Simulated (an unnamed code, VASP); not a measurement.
KCl: VASP beside the unnamed code

```
K Cl
1.0
     0.01520    3.04693    3.04693
     3.04693    0.01520    3.04693
     3.04693    3.04693    0.01520
K Cl
1 1
Direct
  0.00000 0.00000 0.00000
  0.50000 0.50000 0.50000
```

Change from the starting cell: equal xy, yz and zx engineering shears of +0.5 %.

Alike in both runs: functional LDA; k mesh 6 × 6 × 6; no spin polarisation.

The unnamed code relaxed the structure, and its values are those at the end. VASP's run is a single point on that final structure, the one shown.

|  | VASP | unnamed code |
| --- | --- | --- |
| version | VASP 6.6.1 | unnamed code |
| potentials or method | VASP PAW LDA potentials, release 64 (K_sv, Cl), cutoff 520 eV | all-electron LAPW, scalar-relativistic |
| occupations | gaussian, width 0.01 eV | fixed |

|  | VASP | unnamed code | unnamed code less VASP |
| --- | --- | --- | --- |
| gap on the k mesh at the Fermi level (eV) | 5.11 | 5.10 | -0.003 |
| pressure (GPa) | 0.1 | 0.0 | -0.09 |

LDA's correlation is that of Perdew and Zunger in VASP and of Perdew and Wang (1992) in the unnamed code. The unnamed code ran all-electron here, and VASP with PAW potentials.

Cost of the runs:

|  | VASP | unnamed code |
| --- | --- | --- |
| wall time | not given | 5 s |
| run on | 1 core | 1 thread |
| processor | Intel Xeon Platinum 8488C (Sapphire Rapids) | Intel Xeon Platinum 8488C (Sapphire Rapids) |
| launch command | `mpirun -np 1 vasp_std > vasp.out` | `dft run input.yaml --threads 1 --pin off --max-ram 3072MiB --backend cpu --events-out ev --progress --plain --runs-dir out` |

Each time is that of a single run on a shared host, so it is rough. The unnamed code's time covers its whole relaxation. The unnamed code was a development build.
